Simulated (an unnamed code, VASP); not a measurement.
This is a calculation of Zr for VASP 6.6.1.

File POSCAR:

```
Zr
1.0
    3.2103080712      0.0000000000      0.0000000000
   -1.6051540356      2.7802083436      0.0000000000
    0.0000000000      0.0000000000      5.1124553350
Zr
2
Direct
    0.6666666667      0.3333333333      0.7500000000
    0.3333333333      0.6666666667      0.2500000000
```

File INCAR.step1:

```
ALGO = Normal
EDIFF = 1E-5
ENCUT = 520
GGA = PE
ISIF = 2
ISMEAR = -1
LASPH = True
LCHARG = False
LREAL = False
LWAVE = True
NBANDS = 19
NELM = 100
PREC = Accurate
SIGMA = 0.05
```

Contents of INCAR.step2:

```
ALGO = Normal
EDIFF = 1E-7
ENCUT = 520
GGA = PE
HFSCREEN = 0.2079
ISIF = 2
ISMEAR = -1
ISTART = 1
LASPH = True
LCHARG = False
LHFCALC = True
LREAL = False
LWAVE = False
NBANDS = 19
NELM = 100
PREC = Accurate
PRECFOCK = Normal
SIGMA = 0.05
```

KPOINTS

```
k-points
0
Gamma
  6 6 4
```

Potentials or basis: VASP PAW PBE potentials, release 64 (Zr_sv).

The run is started by

```console
$ cat potpaw_PBE.64/Zr_sv/POTCAR > POTCAR
$ cp INCAR.step1 INCAR
$ mpirun -np 1 vasp_std > vasp.out
$ cp INCAR.step2 INCAR
$ mpirun -np 1 vasp_std > vasp.out
```

Q: Set up the same calculation for the unnamed code. Potentials there: unnamed-code PAW.

A: As run (the cutoff follows the program's own potentials):

The input input:

```
crystal:
  lattice:
    - [3.2103080712, 0.0, 0.0]
    - [-1.6051540356, 2.7802083436, 0.0]
    - [0.0, 0.0, 5.112455335]
  atoms:
    - { symbol: Zr, position: [0.6666666667, 0.3333333333, 0.75] }
    - { symbol: Zr, position: [0.3333333333, 0.6666666667, 0.25] }
hamiltonian:
  xc: hse06
  pseudopotentials: { kind: paw }
kpoints:
  mp_grid: { grid: [6, 6, 4] }
scf:
  occupations: { method: fermi_dirac, width: 0.05 }
output:
  forces: true
  stress: true
  eigenvalues: true
```

Both were run:

|  | VASP | unnamed code | unnamed code less VASP |
| --- | --- | --- | --- |
| gap on the k mesh at the Fermi level (eV) | none | none | - |
| pressure (GPa) | 2.7 | 2.6 | -0.02 |
| traceless stress, the component that is largest in VASP (GPa) | -0.29 | -0.30 | -0.009 |

A gap of «none» marks a metal or a gap that the smearing closes.

The k mesh is coarse, so the values compare programs but aren't converged.

How long it took:

|  | VASP | unnamed code |
| --- | --- | --- |
| wall time | not given | 16 s |
| run on | 1 core | 2 threads |
| processor | virtual AMD Turin | AMD EPYC 7R13 (Zen 3) |
| GPUs | none | 1 NVIDIA H100 GPU |
| launch command | `mpirun -np 1 vasp_std > vasp.out` | not recorded |

Each run was timed once on a host shared with other jobs, which can slow it. A time includes anything else that the run computed. The unnamed code was a development build. These times show the scale of the cost.
